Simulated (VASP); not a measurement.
Set up this calculation in VASP 6.6.1, as the native input.

- Task: single point
- Functional: PBE
- Potentials or basis: VASP PAW PBE potentials, release 64 (In_d, As)
- Cutoff: 400 eV
- k mesh: 2 × 3 × 1
- Occupations: gaussian, width 0.1 eV
- Spin: no spin polarisation
- Dipole correction: yes
- Further INCAR settings: ALGO = Normal; EDIFF = 1e-06; NBANDS = 86; NELMDL = -8

The structure of InAs lies in POSCAR:

```
InAs
1.0
    8.7493989414      0.0000000000      0.0000000000
    0.0000000000      6.1867593228      0.0000000000
    0.0000000000      0.0000000000     24.6331492061
In As
8 8
Direct
    0.2500000000      0.5000000000      0.3247656210
    0.7500000000      0.5000000000      0.3247656210
    0.5000000000      0.0000000000      0.4135626205
    0.0000000000      0.0000000000      0.4135626205
    0.7508996476      0.5054154399      0.5075911841
    0.2495335605      0.5057223395      0.5075498867
   -0.0004942965     -0.0531026805      0.5762611784
    0.5004935294     -0.0598378845      0.5735502607
    0.5000000000      0.2500000000      0.3247656210
    0.0000000000      0.2500000000      0.3247656210
    0.7500000000      0.7500000000      0.4135626205
    0.2500000000      0.7500000000      0.4135626205
    0.0002446974      0.2562949570      0.5023815511
    0.5000709838      0.2578858026      0.5025069216
    0.2504179201      0.7266633557      0.6014402079
    0.7496538208      0.7258826363      0.6015194736
```

One way to write it, as run:

INCAR

```
SYSTEM = InAs
ALGO = Normal
DIPOL = 0.5 0.5 0.458
EDIFF = 1E-6
ENCUT = 400
GGA = PE
GGA_COMPAT = .False.
IDIPOL = 3
ISIF = 2
ISMEAR = 0
LASPH = .True.
LCHARG = .True.
LDIPOL = .True.
LELF = .True.
LREAL = .False.
LVACPOTAV = .True.
LVHAR = .True.
LWAVE = .False.
NBANDS = 86
NELM = 120
NELMDL = -8
PREC = Accurate
SIGMA = 0.1
```

KPOINTS

```
k-points
0
Gamma
  2 3 1
  0 0 0
```

Potentials or basis: VASP PAW PBE potentials, release 64 (In_d, As).

Command:

```console
$ cat potpaw_PBE.64/In_d/POTCAR potpaw_PBE.64/As/POTCAR > POTCAR
$ mpirun -np 1 vasp_std > vasp.out
```

It gave:

* Largest force: 1.318 eV/Å
* Band gap on the k mesh: 0.48 eV

Caveat: semilocal functionals underestimate gaps, and a narrow one can read as zero; spin-orbit coupling is left out, which moves the levels of the heavy elements.

It took 18 min on 1 thread of Oxide Virtual Turin-like Processor, on a shared host, peak memory 0.83 GiB.
